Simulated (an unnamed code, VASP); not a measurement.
## LiNbO3: VASP beside the unnamed code

```
CELL_PARAMETERS angstrom
2.60067 1.50150 4.71710
-2.60067 1.50150 4.71710
0.00000 -3.00300 4.71710
ATOMIC_POSITIONS crystal
Li 0.35694 0.35694 0.35694
Li 0.64306 0.64306 0.64306
Nb 0.14357 0.14357 0.14357
Nb 0.85643 0.85643 0.85643
O 0.56186 0.95489 0.21850
O 0.21850 0.56186 0.95489
O 0.95489 0.21850 0.56186
O 0.43814 0.04511 0.78150
O 0.78150 0.43814 0.04511
O 0.04511 0.78150 0.43814
```

Alike in both runs: functional PBE; dispersion D3(BJ); k mesh 6 × 6 × 6; occupations gaussian, width 0.1 eV; no spin polarisation.

The unnamed code relaxed the structure, and its values are those at the end. VASP's run is a single point on that final structure, the one shown.

|  | VASP | unnamed code |
| --- | --- | --- |
| version | VASP 6.6.1 | unnamed code |
| potentials or method | VASP PAW PBE potentials, release 64 (Li_sv, Nb_sv, O), cutoff 520 eV | scalar-relativistic, plane waves, PAW |
| valence electrons in the cell | 68 | 68 |

|  | VASP | unnamed code | unnamed code less VASP |
| --- | --- | --- | --- |
| gap on the k mesh at the Fermi level (eV) | 3.95 | 3.97 | +0.015 |
| least direct gap on the mesh (eV) | 3.95 | 3.97 | +0.014 |
| rms of the force components (eV/Å) | 0.013 | 0.014 | +0.0007 |

Noted on VASP's run: the cutoff is short for stress, so the pressure is rough.

Cost of the runs:

- unnamed code: 15 s of wall time on 2 threads of an AMD EPYC 9R45 (Zen 5), started by `dft run input.yaml --threads 2 --pin off --max-ram 5120MiB --backend cpu --events-out ev --progress --plain --runs-dir out`.

Each time is that of a single run on a shared host, so it is rough. The unnamed code's time covers its whole relaxation, of 7 steps. The unnamed code was a development build.
